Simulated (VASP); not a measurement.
# Hf4Si4O15 (a cell with a defect) in VASP: a series of runs

Runs on Hf4Si4O15 (a cell with a defect). Level: PBE. Tasks: single point.

Everything below comes from runs of VASP 6.6.1. Logs are shortened: lines on timing, memory, paths and dates and some standing lists are left out, and cuts for length are marked.

### Step 1. The cell of the first run

The cell holds a defect, 23 atoms: a = 6.647 Å, b = 6.647 Å, c = 6.015 Å, α = 90.00°, β = 90.00°, γ = 90.00°.

### Step 2. Single point, PBE

Contents of INCAR:

```
  PREC = Accurate
  ENCUT = 520
  EDIFF = 1E-6
  ISMEAR = -1
  SIGMA = 0.01
  LREAL = False
  LASPH = True
  NELM = 120
  ALGO = Normal
  ISIF = 2
  LWAVE = False
  LCHARG = False
  GGA = PE
  NBANDS = 90
  GGA_COMPAT = False
```

Contents of KPOINTS:

```
Automatic mesh
0
Gamma
  1 1 1
```

Contents of POSCAR:

```
Hf4Si4O15
1.0
    6.6465279200      0.0000000000      0.0000000000
    0.0000000000      6.6465279200      0.0000000000
    0.0000000000      0.0000000000      6.0147349600
Hf Si O
4 4 15
Direct
    0.0117610279      0.0012609591      0.0013082871
    0.4937520822      0.5013838865      0.5030108592
    0.0074542679      0.5012880469      0.2619837799
    0.5069203110      0.0013686845      0.7459823300
   -0.0390841659      0.5012705942      0.7683184763
    0.5087051526      0.0013738000      0.2489110509
    0.0090767692      0.0013167777      0.4998682436
    0.5030722868      0.5013459719      0.0018238543
    0.0151786017      0.8130202814      0.3276450273
    0.4952980021      0.3155375296      0.8222089640
    0.6982730015      0.0014913050      0.0776727492
    0.3219948860      0.0013193355      0.0738133938
    0.8091069600      0.5013041456      0.5599324031
    0.0153340212      0.1896515015      0.3277236675
    0.4955763430      0.6872139943      0.8222807876
    0.3125161024      0.5014061537      0.1762180723
    0.8153711329      0.0013914032      0.6650913177
   -0.0049061706      0.6926842188      0.9257611577
    0.5016784764      0.1895786816      0.4227368316
   -0.0046874098      0.3099159478      0.9257708007
    0.5017937245      0.8131143155      0.4226675019
    0.1944252722      0.0011592519      0.6762196551
    0.6834099028      0.5012800729      0.1873746736
```

Potentials or basis: VASP PAW PBE potentials, release 64 (Hf_pv, Si, O).

Run with:

```
$ cat potpaw_PBE.64/Hf_pv/POTCAR potpaw_PBE.64/Si/POTCAR potpaw_PBE.64/O/POTCAR > POTCAR
$ mpirun -np 1 vasp_gam > vasp.out
```

OUTCAR:

```text
PREC = Accurate
   ENCUT = 520
   EDIFF = 1E-6
   ISMEAR = -1
   LREAL = False
   LASPH = True
   NELM = 120
   ISIF = 2
   GGA = PE

 ion  position               nearest neighbor table
   1  0.012  0.001  0.001-  18 2.10  20 2.10  12 2.11  11 2.13  22 2.30   9 2.33  14 2.33  17 2.41
                             7 3.00   7 3.02   4 3.63   3 3.67   3 3.67   4 3.69
   2  0.494  0.501  0.503-  13 2.12  21 2.13  19 2.13  23 2.28  10 2.28  15 2.28  16 2.31   8 3.00
                             8 3.02   5 3.49   3 3.54   4 3.63   4 3.63   3 3.71
   3  0.007  0.501  0.262-  16 2.09  14 2.11   9 2.11  23 2.20  13 2.22  20 2.39  18 2.39   5 2.99
                             5 3.06   2 3.54   1 3.67   1 3.67   2 3.71
   4  0.507  0.001  0.746-  17 2.11  22 2.12  15 2.14  10 2.14  19 2.31  21 2.31  12 2.32  11 2.37
                             6 2.99   6 3.03   2 3.63   2 3.63   1 3.63   1 3.69
   5  0.961  0.501  0.768-  20 1.60  18 1.60  13 1.61   3 2.99   3 3.06   2 3.49
   6  0.509  0.001  0.249-  11 1.63  12 1.63  21 1.63  19 1.63   4 2.99   4 3.03
   7  0.009  0.001  0.500-  14 1.63   9 1.63  22 1.63  17 1.63   1 3.00   1 3.02
   8  0.503  0.501  0.002-  23 1.64  15 1.64  10 1.64  16 1.64   2 3.00   2 3.02
   9  0.015  0.813  0.328-   7 1.63   3 2.11   1 2.33
  10  0.495  0.316  0.822-   8 1.64   4 2.14   2 2.28
  11  0.698  0.001  0.078-   6 1.63   1 2.13   4 2.37
  12  0.322  0.001  0.074-   6 1.63   1 2.11   4 2.32
  13  0.809  0.501  0.560-   5 1.61   2 2.12   3 2.22
  14  0.015  0.190  0.328-   7 1.63   3 2.11   1 2.33
  15  0.496  0.687  0.822-   8 1.64   4 2.14   2 2.28
  16  0.313  0.501  0.176-   8 1.64   3 2.09   2 2.31
  17  0.815  0.001  0.665-   7 1.63   4 2.11   1 2.41
  18  0.995  0.693  0.926-   5 1.60   1 2.10   3 2.39
  19  0.502  0.190  0.423-   6 1.63   2 2.13   4 2.31
  20  0.995  0.310  0.926-   5 1.60   1 2.10   3 2.39
  21  0.502  0.813  0.423-   6 1.63   2 2.13   4 2.31
  22  0.194  0.001  0.676-   7 1.63   4 2.12   1 2.30
  23  0.683  0.501  0.187-   8 1.64   3 2.20   2 2.28

  LATTYP: Found a simple tetragonal cell.
 ALAT       =     6.6465279200
 C/A-ratio  =     0.9049439094

  Lattice vectors:

 A1 = (   6.6465279200,   0.0000000000,   0.0000000000)
 A2 = (   0.0000000000,   6.6465279200,   0.0000000000)
 A3 = (   0.0000000000,   0.0000000000,   6.0147349600)

Analysis of symmetry for initial positions (statically):
=====================================================================
 Subroutine PRICEL returns:
 Original cell was already a primitive cell.

 Routine SETGRP: Setting up the symmetry group for a
 simple tetragonal supercell.

 Subroutine GETGRP returns: Found  1 space group operations
 (whereof  1 operations were pure point group operations)
 out of a pool of 16 trial point group operations.

The static configuration has the point symmetry C_1 .

Analysis of symmetry for dynamics (positions and initial velocities):
=====================================================================
 Subroutine PRICEL returns:
 Original cell was already a primitive cell.

 Routine SETGRP: Setting up the symmetry group for a
 simple tetragonal supercell.

 Subroutine GETGRP returns: Found  1 space group operations
 (whereof  1 operations were pure point group operations)
 out of a pool of 16 trial point group operations.

The dynamic configuration has the point symmetry C_1 .

 Subroutine INISYM returns: Found  1 space group operations
 (whereof  1 operations are pure point group operations),
 and found     1 'primitive' translations

----------------------------------------------------------------------------------------

                                     Primitive cell

  volume of cell :     265.7089

  direct lattice vectors                    reciprocal lattice vectors
     6.646527920  0.000000000  0.000000000     0.150454495  0.000000000  0.000000000
     0.000000000  6.646527920  0.000000000     0.000000000  0.150454495  0.000000000
     0.000000000  0.000000000  6.014734960     0.000000000  0.000000000  0.166258365

  length of vectors
     6.646527920  6.646527920  6.014734960     0.150454495  0.150454495  0.166258365

  position of ions in fractional coordinates (direct lattice)
     0.011761028  0.001260959  0.001308287
     0.493752082  0.501383887  0.503010859
     0.007454268  0.501288047  0.261983780
     0.506920311  0.001368685  0.745982330
     0.960915834  0.501270594  0.768318476
     0.508705153  0.001373800  0.248911051
[... 15 lines left out ...]
     0.194425272  0.001159252  0.676219655
     0.683409903  0.501280073  0.187374674

  ion indices of the primitive-cell ions
   primitive index   ion index
                 1           1
                 2           2
                 3           3
                 4           4
                 5           5
                 6           6
[... 15 lines left out ...]
                22          22
                23          23

----------------------------------------------------------------------------------------

 KPOINTS: Automatic mesh

Automatic generation of k-mesh.
 Grid dimensions read from file:
 generate k-points for:    1    1    1

 Generating k-lattice:

  Cartesian coordinates                     Fractional coordinates (reciprocal lattice)
     0.150454495  0.000000000  0.000000000     1.000000000  0.000000000  0.000000000
     0.000000000  0.150454495  0.000000000     0.000000000  1.000000000  0.000000000
     0.000000000  0.000000000  0.166258365     0.000000000  0.000000000  1.000000000

  Length of vectors
     0.150454495  0.150454495  0.166258365

  Shift w.r.t. Gamma in fractional coordinates (k-lattice)
     0.000000000  0.000000000  0.000000000

 Subroutine IBZKPT returns following result:
 ===========================================

 Found      1 irreducible k-points:

 Following reciprocal coordinates:
            Coordinates               Weight
  0.000000  0.000000  0.000000      1.000000
   k-points           NKPTS =      1   k-points in BZ     NKDIM =      1   number of bands    NBANDS=     90
   number of dos      NEDOS =    301   number of ions     NIONS =     23
   total plane-waves  NPLWV = 120000
   dimension x,y,z NGX =    50 NGY =   50 NGZ =   48
   dimension x,y,z NGXF=   100 NGYF=  100 NGZF=   96
   ions per type =               4   4  15
   NGX,Y,Z   is equivalent  to a cutoff of  12.51, 12.51, 13.27 a.u.
   NGXF,Y,Z  is equivalent  to a cutoff of  25.01, 25.01, 26.53 a.u.
 SYSTEM =  unknown system
   PREC   = accura    normal or accurate (medium, high low for compatibility)
   ISTART =      0    job   : 0-new  1-cont  2-samecut
   ICHARG =      2    charge: 1-file 2-atom 10-const
   ISPIN  =      1    spin polarized calculation?
   LNONCOLLINEAR =      F non collinear calculations
   LSORBIT =      F    spin-orbit coupling
   LASPH  =      T    aspherical Exc in radial PAW
   ENCUT  =  520.0 eV  38.22 Ry    6.18 a.u.  12.36 12.36 11.18*2*pi/ulx,y,z
   NELM   =    120;   NELMIN=  2; NELMDL= -5     # of ELM steps
   EDIFF  = 0.1E-05   stopping-criterion for ELM
   LREAL  =      F    real-space projection
   EDIFFG = 0.1E-04   stopping-criterion for IOM
   NSW    =      0    number of steps for IOM
   IBRION =     -1    ionic relax: 0-MD 1-quasi-New 2-CG
   NFREE  =      0    steps in history (QN), initial steepest desc. (CG)
   ISIF   =      2    stress and relaxation
   ISYM   =      2    0-nonsym 1-usesym 2-fastsym
   POTIM  = 0.5000    time-step for ionic-motion
   TEBEG  =    0.0;   TEEND  =   0.0 temperature during run
   PSTRESS=    0.0 pullay stress
   NELECT =     146.0000    total number of electrons
   NUPDOWN=      -1.0000    fix difference up-down
   EMIN   =  10.00;   EMAX   =-10.00  energy-range for DOS
   EFERMI =   0.00;   METHOD = LEGACY
   ISMEAR =    -1;   SIGMA  =   0.01  broadening in eV -4-tet -1-fermi 0-gaus
   EFERMI_NEDOS =   21; number of points for ismear=-14 and -15
   IALGO  =     38    algorithm
   IMIX   =      4    mixing-type and parameters
     AMIX     =   0.40;   BMIX     =  1.00
     AMIX_MAG =   1.60;   BMIX_MAG =  1.00
  volume/ion in A,a.u.               =      11.55        77.96
  Fermi-wavevector in a.u.,A,eV,Ry     =   1.340881  2.533899 24.462774  1.797963
  Thomas-Fermi vector in A             =   2.469159
   LORBIT       =      0    0 simple, 1 ext, 2 COOP (PROOUT), +10 PAW based schemes
   GGA     = PE    functional components
   LHFCALC =     F    Hartree Fock is set to
   AEXX    =    0.0000 exact exchange contribution
   IVDW    =     0    specifies the selected vdW correction
   LEPSILON=     F    determine dielectric tensor
   LRPA    =     F    only Hartree local field effects (RPA)
 non-spin polarized calculation
  energy-cutoff  :      520.00
  volume of cell :      265.71
 maximum number of plane-waves:      3592
 NGX is ok and might be reduce to    50
   NGX = 25   NGY = 25   NGZ = 23

 number of electron     146.0000001 magnetization

 Free energy of the ion-electron system (eV)
  ---------------------------------------------------
  ext. energy  EPLUGINS =         0.00000000
  ---------------------------------------------------
  free energy    TOTEN  =      -203.57364530 eV

  energy without entropy =     -203.57364530  energy(sigma->0) =     -203.57364530

 E-fermi :   5.4339     XC(G=0): -10.8003

 val. band max:        5.0909415497   @ k =   0.0000   0.0000   0.0000
 cond. band min:       8.1381345536   @ k =   0.0000   0.0000   0.0000
 fundamental gap:      3.0471930039
 Fermi energy:         5.4338524106

 k-point     1 :       0.0000    0.0000    0.0000
  band No.  band energies     occupation
      1     -26.9050      2.00000
      2     -26.8892      2.00000
      3     -26.8620      2.00000
      4     -26.8338      2.00000
      5     -26.8174      2.00000
      6     -26.7484      2.00000
[... 77 lines left out ...]
     84       9.3096      0.00000
     85       9.4393      0.00000
 [bands above 85 left out]

------------------------ aborting loop because EDIFF is reached ----------------------------------------

  FORCE on cell =-STRESS in cart. coord.  units (eV):
  Direction    XX          YY          ZZ          XY          YZ          ZX
  --------------------------------------------------------------------------------------
  -------------------------------------------------------------------------------------
  Total       -4.9096982     -4.8519383      5.4936440     -0.0000523      0.0037253      1.6679183
  in kB      -29.6046013    -29.2563197     33.1256901     -0.0003156      0.0224626     10.0572489
  external PRESSURE =      -8.5784103 kB  Pullay stress =       0.0000000 kB

 VOLUME and BASIS-vectors are now :
 -----------------------------------------------------------------------------
  energy-cutoff  :      520.00
  volume of cell :      265.71
      direct lattice vectors                 reciprocal lattice vectors
     6.646527920  0.000000000  0.000000000     0.150454495  0.000000000  0.000000000
     0.000000000  6.646527920  0.000000000     0.000000000  0.150454495  0.000000000
     0.000000000  0.000000000  6.014734960     0.000000000  0.000000000  0.166258365

 POSITION                                       TOTAL-FORCE (eV/Angst)
 -----------------------------------------------------------------------------------
      0.07817      0.00838      0.00787        -0.246419      0.001961      0.151421
      3.28174      3.33246      3.02548        -0.538870     -0.001638      0.313295
      0.04954      3.33182      1.57576        -0.162963      0.000571      0.548371
      3.36926      0.00910      4.48689         0.005334     -0.000673      0.033840
      6.38675      3.33171      4.62123         4.037892      0.003509     -2.427945
      3.38112      0.00913      1.49713        -0.058926     -0.000049      0.031140
[... 15 lines left out ...]
      1.29225      0.00771      4.06728         0.114966      0.002194      0.211680
      4.54230      3.33177      1.12701         0.127191     -0.000673     -0.705136
 -----------------------------------------------------------------------------------
    total drift:                                0.001154      0.002857      0.000334

  FREE ENERGIE OF THE ION-ELECTRON SYSTEM (eV)
  ---------------------------------------------------
  free  energy   TOTEN  =      -203.5736452979 eV

  energy  without entropy=     -203.5736452979  energy(sigma->0) =     -203.57364530
```

Run time: 86 s. Hardware: 1 thread of Intel Xeon 8481C, shared host; peak memory 0.31 GiB.

Results:

```yaml
Free_energy: -203.5736 eV
Pressure: -0.9 GPa
Largest_force: 4.712 eV/Å
```

Forces in eV/Å, atoms in the order of the input:
```
Hf  -0.246  0.002  0.151
Hf  -0.539 -0.002  0.313
Hf  -0.163  0.001  0.548
Hf   0.005 -0.001  0.034
Si   4.038  0.004 -2.428
Si  -0.059  0.000  0.031
Si   0.010 -0.002  0.039
Si  -0.762  0.001  0.303
O   -0.094 -0.055 -0.120
O    0.402 -0.092  0.131
O    0.101 -0.001 -0.057
O   -0.191  0.000 -0.114
O   -1.331 -0.001 -0.047
O   -0.095  0.054 -0.120
O    0.398  0.091  0.129
O   -0.389  0.000  0.136
O   -0.146  0.000  0.165
O   -0.570  0.096  0.539
O   -0.020  0.149  0.159
O   -0.572 -0.097  0.540
O   -0.019 -0.148  0.160
O    0.115  0.002  0.212
O    0.127 -0.001 -0.705
```

Levels at points of the mesh, in eV from the Fermi level:
```csv
k point,band 69,band 70,band 71,band 72,band 73,band 74,band 75,band 76,band 77,band 78
"(0.00, 0.00, 0.00)",-3.34,-3.24,-3.23,-2.66,-0.34,2.70,2.87,3.00,3.10,3.18
```

Caveat: the k points lie up to 1.04 Å⁻¹ apart, too coarse for converged energies, forces and pressures; spin-orbit coupling is left out, which moves the levels of the heavy elements.

### Step 3. Single point, PBE

Contents of INCAR:

```
ALGO     = Normal         # electronic algorithm
EDIFF    = 1E-6           # SCF threshold, eV
ENCUT    = 520            # plane-wave cutoff, eV
GGA      = PE             # functional
GGA_COMPAT= F            
ISIF     = 2              # what is computed and relaxed
ISMEAR   = -1             # smearing method
LASPH    = T              # aspherical terms in the spheres
LCHARG   = F              # write CHGCAR
LREAL    = F              # projectors in reciprocal space
LWAVE    = F              # write WAVECAR
NBANDS   = 90             # bands
NELM     = 120            # most SCF steps
PREC     = Accurate       # precision mode
SIGMA    = 0.01           # smearing width, eV
```

Contents of KPOINTS:

```
k-points
0
Gamma
  1 1 1
```

Contents of POSCAR:

```
Hf4Si4O15
1.0
    6.6465279200      0.0000000000      0.0000000000
    0.0000000000      6.6465279200      0.0000000000
    0.0000000000      0.0000000000      6.0147349600
Hf Si O
4 4 15
Direct
    0.0189346982      0.0012890941     -0.0014898412
    0.5096080301      0.5013870460      0.4954901620
    0.0125129994      0.5013011365      0.2495739230
    0.5082214414      0.0013679323      0.7448788733
   -0.1168983279      0.5012256083      0.8209653514
    0.5120836083      0.0013780127      0.2480212362
    0.0111703435      0.0013167777      0.4991834254
    0.5201402960      0.5013187397     -0.0046981289
    0.0192010026      0.8114039488      0.3279687323
    0.4896676940      0.3148993016      0.8166742230
    0.7014447327      0.0014821272      0.0766683824
    0.3252155149      0.0013214418      0.0736620987
    0.8361115859      0.5013225010      0.5578325599
    0.0193458903      0.1912800210      0.3280540228
    0.4899950830      0.6878681704      0.8167756406
    0.3195719668      0.5013933651      0.1759708461
    0.8172999595      0.0013721450      0.6639542767
    0.0087563011      0.6939751184      0.9162840984
    0.5041970846      0.1892747635      0.4219349675
    0.0089889038      0.3086072946      0.9161953164
    0.5042999955      0.8134272608      0.4218752808
    0.1972715703      0.0011718901      0.6743327889
    0.6851333591      0.5012954192      0.2055876125
```

Potentials or basis: VASP PAW PBE potentials, release 64 (Hf_pv, Si, O).

Run with:

```
$ cat potpaw_PBE.64/Hf_pv/POTCAR potpaw_PBE.64/Si/POTCAR potpaw_PBE.64/O/POTCAR > POTCAR
$ mpirun -np 1 vasp_gam > vasp.out
```

Wall time 48 s (1 thread of Intel Xeon 8481C, shared host); peak memory 0.32 GiB.

Results (log left out):

```yaml
Free_energy: -201.4315 eV
Pressure: 0.9 GPa
Largest_force: 0.201 eV/Å
```

Forces on the atoms (eV/Å):
```
Hf   0.036  0.001 -0.006
Hf   0.128 -0.001 -0.087
Hf  -0.035  0.001 -0.003
Hf  -0.062  0.000 -0.031
Si  -0.064  0.000  0.019
Si  -0.008 -0.001 -0.007
Si   0.009 -0.001  0.016
Si   0.028  0.001  0.034
O   -0.006 -0.117 -0.104
O    0.012 -0.125 -0.120
O    0.149  0.000 -0.110
O   -0.149  0.000 -0.129
O   -0.007  0.001 -0.153
O   -0.007  0.117 -0.104
O    0.011  0.124 -0.120
O   -0.136  0.000  0.110
O   -0.163  0.000  0.117
O    0.021  0.145  0.082
O    0.005  0.133  0.115
O    0.021 -0.147  0.083
O    0.005 -0.132  0.115
O    0.152  0.001  0.131
O    0.061  0.000  0.151
```

Stress tensor (GPa, compression positive):
```
-2.19  0.00  2.66
 0.00 -2.90  0.01
 2.66  0.01  7.79
```

Levels at points of the mesh, in eV from the Fermi level:
```tsv
k point	band 70	band 71	band 72	band 73	band 74	band 75	band 76	band 77
(0.00, 0.00, 0.00)	-3.60	-3.53	-3.07	-0.32	0.59	2.28	2.57	2.65
```

Caveat: the k points lie up to 1.04 Å⁻¹ apart, too coarse for converged energies, forces and pressures; spin-orbit coupling is left out, which moves the levels of the heavy elements.

(Continued in part 2 of 2.)
